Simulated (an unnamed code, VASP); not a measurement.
## Zn in VASP and in the unnamed code

Contents of POSCAR:

```
Zn
1.0
    2.5420818099      0.0000000000      0.0000000000
    0.0000000000      2.5420818099      0.0000000000
    0.0000000000      0.0000000000      2.5420818099
Zn
1
Direct
    0.0000000000      0.0000000000      0.0000000000
```

File INCAR.step1:

```
ALGO     = Normal         # electronic algorithm
EDIFF    = 1E-5           # SCF threshold, eV
EDIFFG   = -0.005         # ionic threshold
ENCUT    = 550            # plane-wave cutoff, eV
GGA      = PE             # functional
GGA_COMPAT= F            
IBRION   = 2              # ionic algorithm
ISIF     = 3              # what is computed and relaxed
ISMEAR   = -1             # smearing method
LASPH    = T              # aspherical terms in the spheres
LCHARG   = F              # write CHGCAR
LREAL    = F              # projectors in reciprocal space
LWAVE    = T              # write WAVECAR
NELM     = 120            # most SCF steps
NELMIN   = 4            
NSW      = 100            # ionic steps
PREC     = Accurate       # precision mode
SIGMA    = 0.1            # smearing width, eV
```

File INCAR.step2:

```
ALGO     = Normal         # electronic algorithm
EDIFF    = 1E-7           # SCF threshold, eV
EDIFFG   = -0.01          # ionic threshold
ENCUT    = 550            # plane-wave cutoff, eV
GGA_COMPAT= F            
IBRION   = 2              # ionic algorithm
ISIF     = 3              # what is computed and relaxed
ISMEAR   = -1             # smearing method
ISTART   = 1            
LASPH    = T              # aspherical terms in the spheres
LCHARG   = F              # write CHGCAR
LMIXTAU  = T            
LREAL    = F              # projectors in reciprocal space
LWAVE    = F              # write WAVECAR
METAGGA  = R2SCAN         # meta-GGA
NELM     = 120            # most SCF steps
NELMIN   = 4            
NSW      = 80             # ionic steps
PREC     = Accurate       # precision mode
SIGMA    = 0.1            # smearing width, eV
```

The input KPOINTS:

```
k-points
0
Gamma
  12 12 12
```

Input for the unnamed code:

```yaml
crystal:
  lattice:
    - [2.5420818099, 0.0, 0.0]
    - [0.0, 2.5420818099, 0.0]
    - [0.0, 0.0, 2.5420818099]
  atoms:
    - { symbol: Zn, position: [0.0, 0.0, 0.0] }
hamiltonian:
  xc: r2scan
  pseudopotentials:
    kind: paw
    paw:
      Zn: "pseudopotentials/Zn.paw"
basis:
  ecutwfc: 500
  fft_grid_basis: typed
kpoints:
  mp_grid: { grid: [12, 12, 12], shift: [0, 0, 0] }
magnetization:
  spin_polarized: false
scf:
  occupations: { method: fermi_dirac, width: 0.1 }
relax:
  max_steps: 60
  f_tol: 0.01
  cell: {}
output:
  write_density: true
  write_potential: true
  elf: true
  volumetric_format: npy
```

Alike in both runs: task relaxation of cell and atoms; functional r2SCAN; k mesh 12 × 12 × 12; occupations fermi-dirac, width 0.1 eV; no spin polarisation.

|  | VASP | unnamed code |
| --- | --- | --- |
| version | VASP 6.6.1 | unnamed code |
| potentials or method | VASP PAW PBE potentials, release 64 (Zn) | plane waves (500 eV) with PAW, scalar-relativistic |
| plane-wave cutoff (eV) | 550 | 500 |
| valence electrons in the cell | 12 | 12 |

```csv
,VASP,unnamed code,unnamed code less VASP
relaxed volume (Å³/atom),17.25,17.20,-0.053
relaxed length of the cell vector where the two differ most in proportion (Å),2.584,2.581,-0.0027
```

VASP's potentials were made for PBE, not for r2SCAN.

Run times:

|  | VASP | unnamed code |
| --- | --- | --- |
| wall time | not given | 17 s |
| run on | 1 core | 1 thread |
| processor | Intel Xeon 6975P-C (Granite Rapids) | Intel Xeon Platinum 8259CL (Skylake/Cascade Lake) |
| launch command | `mpirun -np 1 vasp_std > vasp.out` | `dft run input.yaml --threads 1 --pin off --max-ram 3584MiB --backend cpu --events-out ev --progress --plain --runs-dir out` |

Each time is that of a single run on a host shared with other jobs, which can slow it. The unnamed code's time covers its whole relaxation, of 5 steps. The unnamed code was a development build.
